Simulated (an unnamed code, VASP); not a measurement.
# Cu in VASP and in the unnamed code

File INCAR:

```
PREC = Accurate
ENCUT = 520
EDIFF = 1E-6
ISMEAR = 1
SIGMA = 0.1
LREAL = False
LASPH = True
NELM = 60
ALGO = Normal
ISIF = 2
LWAVE = False
LCHARG = False
LDIPOL = True
IDIPOL = 3
DIPOL = 0.5 0.5 0.500
GGA = PS
NBANDS = 48
```

Contents of KPOINTS:

```
regular mesh
0
Gamma
  15 15 1
```

File POSCAR:

```
Cu
1.0
    2.5195283580      0.0000000000      0.0000000000
    1.2597641790      2.1819755640      0.0000000000
    0.0000000000      0.0000000000     28.3431177410
Cu
7
Direct
    0.0000000000      0.0000000000      0.2822554693
    0.3333333333      0.3333333333      0.3548369796
    0.6666666667      0.6666666667      0.4274184898
    0.0000000000      0.0000000000      0.5000000000
    0.3333333333      0.3333333333      0.5725815102
    0.6666666667      0.6666666667      0.6451630204
    0.0000000000      0.0000000000      0.7177445307
```

Input for the unnamed code:

```yaml
crystal:
  lattice:
    - [2.519528358, 0.0, 0.0]
    - [1.259764179, 2.181975564, 0.0]
    - [0.0, 0.0, 28.343117741]
  atoms:
    - { symbol: Cu, position: [0.0, 0.0, 0.2822554693] }
    - { symbol: Cu, position: [0.3333333333, 0.3333333333, 0.3548369796] }
    - { symbol: Cu, position: [0.6666666667, 0.6666666667, 0.4274184898] }
    - { symbol: Cu, position: [0.0, 0.0, 0.5] }
    - { symbol: Cu, position: [0.3333333333, 0.3333333333, 0.5725815102] }
    - { symbol: Cu, position: [0.6666666667, 0.6666666667, 0.6451630204] }
    - { symbol: Cu, position: [0.0, 0.0, 0.7177445307] }
kpoints:
  mp_grid: { grid: [15, 15, 1] }
scf:
  occupations: { method: cold, width: 0.1 }
hamiltonian:
  xc: pbesol
  pseudopotentials: { kind: paw, paw: { folder: soft_1 } }
output:
  forces: true
  stress: false
  populations: false
efield:
  axis: 3
  dipole_correction: true
```

Alike in both runs: task single point; functional PBEsol; k mesh 15 × 15 × 1; no spin polarisation.

```csv
,VASP,unnamed code
version,VASP 6.6.1,unnamed code
potentials or method,"VASP PAW PBE potentials, release 64 (Cu)","plane-wave PAW, scalar-relativistic"
plane-wave cutoff (eV),520,420
occupations,"methfessel-paxton of order 1, width 0.1 eV","cold, width 0.1 eV"
valence electrons in the cell,77,133
```

```tsv
	VASP	unnamed code	unnamed code less VASP
rms of the force components (eV/Å)	0.029	0.034	+0.0050
```

VASP's potentials were made for PBE, not for PBEsol, and the unnamed code warns of the same on its side. Atom by atom the forces differ by 0.009 eV/Å (rms over components). VASP's potentials hold 77 valence electrons a cell and the unnamed code's 133, so a difference there can come from the potentials and not from the codes.

Time and hardware:

- unnamed code: 31 s of wall time on 2 threads of an Intel Xeon at 2.6 GHz (Ice Lake), started by `dft run input.yaml --threads 2 --pin off --max-ram 4096MiB --backend cpu --events-out ev --progress --plain --runs-dir out`.

Each time is that of a single run on a shared host, so it is rough. A run may also have computed things that aren't shown. The unnamed code was a development build.
